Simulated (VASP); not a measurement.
# HfN (Fm-3m) in VASP: single point with PBEsol

Aim: the single point of HfN with PBEsol.

All numbers are computed with VASP 6.6.1; they aren't measurements. Logs are shortened: lines on timing, memory, paths and dates and some standing lists are left out, and cuts for length are marked.

### 1 The cell of the first run

The structure is cubic, space group Fm-3m (No. 225). The conventional cell has a = 4.502 Å, b = 4.502 Å, c = 4.502 Å, α = 90.00°, β = 90.00°, γ = 90.00°. Within 3.0 Å of Hf (site symmetry m-3m) lie 6 N at 2.25 Å. N (site symmetry m-3m) has 6 Hf at 2.25 Å within 3.0 Å.

### 2 Single point, PBEsol

Contents of INCAR:

```
ALGO = Normal
EDIFF = 1E-6
ENCUT = 600
GGA = PS
GGA_COMPAT = False
ISIF = 2
ISMEAR = -1
LASPH = True
LCHARG = False
LREAL = False
LWAVE = False
NBANDS = 14
NELM = 120
PREC = Accurate
SIGMA = 0.1
```

Contents of KPOINTS:

```
k-points
0
Gamma
  14 14 14
```

Contents of POSCAR:

```
HfN
1.0
    2.2511088300      2.2511088300      0.0000000000
   -2.2511088300      2.2511088300      0.0000000000
    0.0000000000      2.2511088300      2.2511088300
Hf N
1 1
Direct
    0.0000000000      0.0000000000      0.0000000000
    0.5000000000      0.5000000000      0.0000000000
```

Potentials or basis: VASP PAW PBE potentials, release 64 (Hf_pv, N).

Launch:

```sh
$ cat potpaw_PBE.64/Hf_pv/POTCAR potpaw_PBE.64/N/POTCAR > POTCAR
$ mpirun -np 1 vasp_std > vasp.out
```

OUTCAR:

```text
EDIFF = 1E-6
   ENCUT = 600
   GGA = PS
   ISIF = 2
   ISMEAR = -1
   LASPH = True
   LREAL = False
   NELM = 120
   PREC = Accurate

 ion  position               nearest neighbor table
   1  0.000  0.000  0.000-   2 2.25   2 2.25   2 2.25   2 2.25   2 2.25   2 2.25
   2  0.500  0.500  0.000-   1 2.25   1 2.25   1 2.25   1 2.25   1 2.25   1 2.25

  LATTYP: Found a face centered cubic cell.
 ALAT       =     4.5022176600

  Lattice vectors:

 A1 = (   0.0000000000,   2.2511088300,   2.2511088300)
 A2 = (   2.2511088300,   0.0000000000,   2.2511088300)
 A3 = (   2.2511088300,   2.2511088300,   0.0000000000)

Analysis of symmetry for initial positions (statically):
=====================================================================
 Subroutine PRICEL returns:
 Original cell was already a primitive cell.

 Routine SETGRP: Setting up the symmetry group for a
 face centered cubic supercell.

 Subroutine GETGRP returns: Found 48 space group operations
 (whereof 48 operations were pure point group operations)
 out of a pool of 48 trial point group operations.

The static configuration has the point symmetry O_h .

Analysis of symmetry for dynamics (positions and initial velocities):
=====================================================================
 Subroutine PRICEL returns:
 Original cell was already a primitive cell.

 Routine SETGRP: Setting up the symmetry group for a
 face centered cubic supercell.

 Subroutine GETGRP returns: Found 48 space group operations
 (whereof 48 operations were pure point group operations)
 out of a pool of 48 trial point group operations.

The dynamic configuration has the point symmetry O_h .

 Subroutine INISYM returns: Found 48 space group operations
 (whereof 48 operations are pure point group operations),
 and found     1 'primitive' translations

----------------------------------------------------------------------------------------

                                     Primitive cell

  volume of cell :      22.8149

  direct lattice vectors                    reciprocal lattice vectors
     2.251108830  2.251108830  0.000000000     0.222112762  0.222112762 -0.222112762
    -2.251108830  2.251108830  0.000000000    -0.222112762  0.222112762 -0.222112762
     0.000000000  2.251108830  2.251108830     0.000000000  0.000000000  0.444225524

  length of vectors
     3.183548638  3.183548638  3.183548638     0.384710589  0.384710589  0.444225524

  position of ions in fractional coordinates (direct lattice)
     0.000000000  0.000000000  0.000000000
[... 89 lines left out ...]
   NELECT =      15.0000    total number of electrons
   NUPDOWN=      -1.0000    fix difference up-down
   EMIN   =  10.00;   EMAX   =-10.00  energy-range for DOS
   EFERMI =   0.00;   METHOD = LEGACY
   ISMEAR =    -1;   SIGMA  =   0.10  broadening in eV -4-tet -1-fermi 0-gaus
   EFERMI_NEDOS =   21; number of points for ismear=-14 and -15
   IALGO  =     38    algorithm
   IMIX   =      4    mixing-type and parameters
     AMIX     =   0.40;   BMIX     =  1.00
     AMIX_MAG =   1.60;   BMIX_MAG =  1.00
  volume/ion in A,a.u.               =      11.41        76.98
  Fermi-wavevector in a.u.,A,eV,Ry     =   1.423526  2.690074 27.571206  2.026426
  Thomas-Fermi vector in A             =   2.544114
   LORBIT       =      0    0 simple, 1 ext, 2 COOP (PROOUT), +10 PAW based schemes
   GGA     = PS    functional components
   LHFCALC =     F    Hartree Fock is set to
   AEXX    =    0.0000 exact exchange contribution
   IVDW    =     0    specifies the selected vdW correction
   LEPSILON=     F    determine dielectric tensor
   LRPA    =     F    only Hartree local field effects (RPA)
 non-spin polarized calculation
  energy-cutoff  :      600.00
  volume of cell :       22.81
 maximum number of plane-waves:       778
 NGX is ok and might be reduce to    28

 number of electron      15.0000002 magnetization

 Free energy of the ion-electron system (eV)
  ---------------------------------------------------
  ext. energy  EPLUGINS =         0.00000000
  ---------------------------------------------------
  free energy    TOTEN  =       -23.00207837 eV

  energy without entropy =      -22.98095234  energy(sigma->0) =      -22.99151536

 E-fermi :   8.2864     XC(G=0): -12.9488

 val. band max:        8.2602442336   @ k =   0.5000   0.2143   0.0000
 cond. band min:       8.2996770938   @ k =   0.1429   0.0000   0.0000
 fundamental gap:      0.0394328603
 Fermi energy:         8.2863768075

 k-point     1 :       0.0000    0.0000    0.0000
  band No.  band energies     occupation
      1     -22.7257      2.00000
      2     -22.7257      2.00000
      3     -22.7257      2.00000
      4      -9.2093      2.00000
      5       5.2961      2.00000
      6       5.2961      2.00000
      7       5.2961      2.00000
      8       7.9152      1.95229
      9       7.9152      1.95229
     10       7.9152      1.95229
     11      10.2051      0.00000
     12      10.2617      0.00000
     13      10.2617      0.00000
     14      17.8558      0.00000
[... 377 lines left out ...]
      1     -23.4666      2.00000
      2     -22.9460      2.00000
      3     -22.7882      2.00000
      4      -7.1755      2.00000
      5       0.5660      2.00000
      6       2.4136      2.00000
      7       2.9865      2.00000
      8       9.5169      0.00001
      9      10.1709      0.00000
     10      11.9611      0.00000
     11      12.8765      0.00000
     12      15.2312      0.00000
     13      16.5862      0.00000
     14      20.4791      0.00000

 [... further k-points ...]

------------------------ aborting loop because EDIFF is reached ----------------------------------------

  FORCE on cell =-STRESS in cart. coord.  units (eV):
  Direction    XX          YY          ZZ          XY          YZ          ZX
  --------------------------------------------------------------------------------------
  -------------------------------------------------------------------------------------
  Total       -0.3304398     -0.3304398     -0.3304398      0.0000000      0.0000000      0.0000000
  in kB      -23.2051009    -23.2051009    -23.2051009      0.0000000      0.0000000      0.0000000
  external PRESSURE =     -23.2051009 kB  Pullay stress =       0.0000000 kB

 VOLUME and BASIS-vectors are now :
 -----------------------------------------------------------------------------
  energy-cutoff  :      600.00
  volume of cell :       22.81
      direct lattice vectors                 reciprocal lattice vectors
     2.251108830  2.251108830  0.000000000     0.222112762  0.222112762 -0.222112762
    -2.251108830  2.251108830  0.000000000    -0.222112762  0.222112762 -0.222112762
     0.000000000  2.251108830  2.251108830     0.000000000  0.000000000  0.444225524

 POSITION                                       TOTAL-FORCE (eV/Angst)
 -----------------------------------------------------------------------------------
      0.00000      0.00000      0.00000        -0.000000      0.000000      0.000000
      0.00000      2.25111      0.00000         0.000000     -0.000000      0.000000
 -----------------------------------------------------------------------------------
    total drift:                               -0.000000      0.000000     -0.000000

  FREE ENERGIE OF THE ION-ELECTRON SYSTEM (eV)
  ---------------------------------------------------
  free  energy   TOTEN  =       -23.0020783747 eV

  energy  without entropy=      -22.9809523362  energy(sigma->0) =      -22.99151536
```

OSZICAR:

```text
N       E                     dE             d eps       ncg     rms          rms(c)
DAV:   1     0.426054087477E+02    0.42605E+02   -0.85603E+03  2920   0.113E+03
DAV:   2    -0.235019581126E+02   -0.66107E+02   -0.61761E+02  3814   0.261E+02
DAV:   3    -0.257222351822E+02   -0.22203E+01   -0.22066E+01  3458   0.397E+01
DAV:   4    -0.257308499002E+02   -0.86147E-02   -0.86130E-02  3440   0.283E+00
DAV:   5    -0.257309047238E+02   -0.54824E-04   -0.54823E-04  3450   0.200E-01    0.513E+01
DAV:   6    -0.231163280678E+02    0.26146E+01   -0.72192E+00  3356   0.216E+01    0.424E+01
DAV:   7    -0.230322747785E+02    0.84053E-01   -0.46322E-01  3674   0.600E+00    0.260E+01
DAV:   8    -0.230078438736E+02    0.24431E-01   -0.10543E-01  3458   0.280E+00    0.550E+00
DAV:   9    -0.230022777707E+02    0.55661E-02   -0.15879E-02  3398   0.103E+00    0.206E+00
DAV:  10    -0.230021174082E+02    0.16036E-03   -0.12065E-03  3856   0.333E-01    0.492E-01
DAV:  11    -0.230020798547E+02    0.37553E-04   -0.90534E-05  3574   0.962E-02    0.852E-02
DAV:  12    -0.230020787178E+02    0.11369E-05   -0.73747E-06  3592   0.234E-02    0.313E-02
DAV:  13    -0.230020783747E+02    0.34307E-06   -0.20280E-07  2284   0.449E-03
   1 F= -.23002078E+02 E0= -.22991515E+02  d E =-.211260E-01
```

It took 59 s on 1 thread of Intel Xeon 8481C, shared host; peak memory 0.19 GiB.

Results:

- Free energy: -23.0021 eV
- Pressure: -2.3 GPa
- Band gap on the k mesh: zero (an odd number of electrons rules out a gap without spin polarisation)

Levels at points of the mesh, in eV from the Fermi level:
```csv
k point,band 4,band 5,band 6,band 7,band 8,band 9,band 10,band 11,band 12,band 13
"(0.00, 0.00, 0.00)",-17.50,-2.99,-2.99,-2.99,-0.37,-0.37,-0.37,1.92,1.98,1.98
"(0.50, 0.00, 0.00)",-14.66,-8.96,-6.22,-6.22,3.35,3.77,3.77,4.47,9.00,9.00
"(0.50, 0.50, 0.00)",-16.38,-5.38,-3.88,-3.66,-3.66,4.15,5.64,5.64,5.74,8.08
```

Caveat: the PAW data sets were made with another functional, which shifts forces and pressure a little; spin-orbit coupling is left out, which moves the levels of the heavy elements; an odd number of electrons without spin polarisation forces a metal; a magnetic or distorted state may lie lower.

The gap in the log of VASP goes by the Fermi energy; the results here count the filled bands.